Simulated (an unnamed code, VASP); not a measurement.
## OsIBr in VASP and in the unnamed code

POSCAR

```
OsIBr
1.0
    3.7533212190      0.0000000000      0.0000000000
   -1.8766606095      3.2504715242      0.0000000000
    0.0000000000      0.0000000000     30.9119133568
Os Br I
1 1 1
Direct
    0.3333333333      0.6666666667      0.2845175089
    0.6666666667      0.3333333333      0.3468768943
    0.6666666667      0.3333333333      0.2420552500
```

INCAR.step1

```
SYSTEM = OsIBr
PREC = Accurate
ENCUT = 520
ISMEAR = 0
SIGMA = 0.01
LREAL = .FALSE.
LASPH = .TRUE.
NELM = 60
LDIPOL = .TRUE.
IDIPOL = 3
DIPOL = 0.5 0.5 0.291
NBANDS = 18
GGA = PE
ALGO = Normal
EDIFF = 1E-4
LWAVE = .TRUE.
LCHARG = .FALSE.
```

Contents of INCAR.step2:

```
SYSTEM = OsIBr
PREC = Accurate
ENCUT = 520
EDIFF = 1E-7
ISMEAR = 0
SIGMA = 0.01
LREAL = .FALSE.
LASPH = .TRUE.
NELM = 60
ALGO = Normal
ISIF = 2
LWAVE = .FALSE.
LCHARG = .FALSE.
LDIPOL = .TRUE.
IDIPOL = 3
DIPOL = 0.5 0.5 0.291
METAGGA = R2SCAN
LMIXTAU = .TRUE.
NBANDS = 18
ISTART = 1
```

Contents of KPOINTS:

```
regular mesh
0
G
  12 12 1
  0 0 0
```

Input for the unnamed code:

```yaml
crystal:
  lattice:
    - [3.753321219, 0.0, 0.0]
    - [-1.8766606095, 3.2504715242, 0.0]
    - [0.0, 0.0, 30.9119133568]
  atoms:
    - { symbol: Os, position: [0.3333333333, 0.6666666667, 0.2845175089] }
    - { symbol: Br, position: [0.6666666667, 0.3333333333, 0.3468768943] }
    - { symbol: I, position: [0.6666666667, 0.3333333333, 0.24205525] }
  periodic: [true, true, false]
kpoints:
  mp_grid: { grid: [12, 12, 1] }
  band_path:
    path:
      - [0.0, 0.0, 0.0]
      - [0.5, 0.0, 0.0]
      - [0.3333333333, 0.3333333333, 0.0]
      - [0.0, 0.5, 0.0]
    npoints: 1
hamiltonian:
  xc: r2scan
scf:
  occupations: { method: fixed }
  n_extra_bands: 4
output:
  forces: true
  stress: true
  eigenvalues: true
```

Alike in both runs: task single point; functional r2SCAN; k mesh 12 × 12 × 1; no spin polarisation.

```csv
,VASP,unnamed code
version,VASP 6.6.1,unnamed code
potentials or method,"VASP PAW PBE potentials, release 64 (Os, Br, I)","plane waves, PAW"
plane-wave cutoff (eV),520,500
occupations,"gaussian, width 0.01 eV",fixed
valence electrons in the cell,22,40
```

VASP gave:

| Property | Result |
| --- | --- |
| gap on the k mesh at the Fermi level (eV) | 0.86 |
| rms of the force components (eV/Å) | 0.004 |

Task: What did the unnamed code give for the same quantities?

Result: gap on the k mesh at the Fermi level (eV): 0.87; rms of the force components (eV/Å): 0.002.

VASP's potentials were made for PBE, not for r2SCAN. Atom by atom the forces differ by 0.005 eV/Å (rms over components). VASP's potentials hold 22 valence electrons a cell and the unnamed code's 40, so a difference there can come from the potentials and not from the codes.

Spin-orbit coupling is off throughout.

Time and hardware:

- unnamed code: 16 s of wall time on 4 threads of an Arm Neoverse V1, started by `dft run input.yaml --threads 4 --pin off --max-ram 5529MiB --backend cpu --events-out ev --progress --plain --runs-dir out`.

Each run was timed once on a host shared with other jobs, which can slow it. A time includes anything else that the run computed. The unnamed code was a development build.
